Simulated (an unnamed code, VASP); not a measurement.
**TiSi in VASP and in the unnamed code**

File INCAR:

```
ALGO = Normal
EDIFF = 1E-6
ENCUT = 500
GGA_COMPAT = F
ISIF = 2
ISMEAR = -1
LASPH = T
LCHARG = F
LREAL = F
LWAVE = F
NBANDS = 15
NELM = 120
PREC = Accurate
SIGMA = 0.1
```

Contents of KPOINTS:

```
k-points
0
Gamma
  4 5 5
```

The input POSCAR:

```
TiSi
1.0
    3.7989490000      0.0000000000      0.0000000000
    0.0000000000      1.8066970000      2.1394810000
    0.0000000000     -1.8066970000      2.1394810000
Ti Si
1 1
Direct
    0.0020139608      0.0169530736      0.0290256373
    0.5076915412      0.5432709498      0.5560796237
```

Input for the unnamed code:

```yaml
crystal:
  lattice:
    - [3.798949, 0.0, 0.0]
    - [0.0, 1.806697, 2.139481]
    - [0.0, -1.806697, 2.139481]
  atoms:
    - { symbol: Ti, position: [0.0020139608199291423, 0.01695307356724021, 0.029025637339962572] }
    - { symbol: Si, position: [0.5076915412153457, 0.5432709498247184, 0.5560796236562677] }
kpoints:
  mp_grid:
    grid: [4, 5, 5]
hamiltonian:
  xc: lda
scf:
  max_iter: 60
  algorithm: density_mixing
  n_extra_bands: 2
  occupations:
    method: fermi_dirac
    width: 0.1
output:
  forces: true
```

Alike in both runs: task single point; functional LDA; k mesh 4 × 5 × 5; occupations fermi-dirac, width 0.1 eV; no spin polarisation.

|  | VASP | unnamed code |
| --- | --- | --- |
| version | VASP 6.6.1 | unnamed code |
| potentials or method | VASP PAW LDA potentials, release 64 (Ti_sv, Si), cutoff 500 eV | plane waves, PAW |
| valence electrons in the cell | 16 | 16 |

```tsv
	VASP	unnamed code	unnamed code less VASP
gap on the k mesh at the Fermi level (eV)	none	none	-
rms of the force components (eV/Å)	0.098	0.097	-0.0011
```

LDA's correlation is that of Perdew and Zunger in VASP and of Perdew and Wang (1992) in the unnamed code. Atom by atom the forces differ by 0.001 eV/Å (rms over components). A gap of «none» marks a metal or a gap that the smearing closes.

The k mesh is coarse, so the values compare programs but aren't converged.
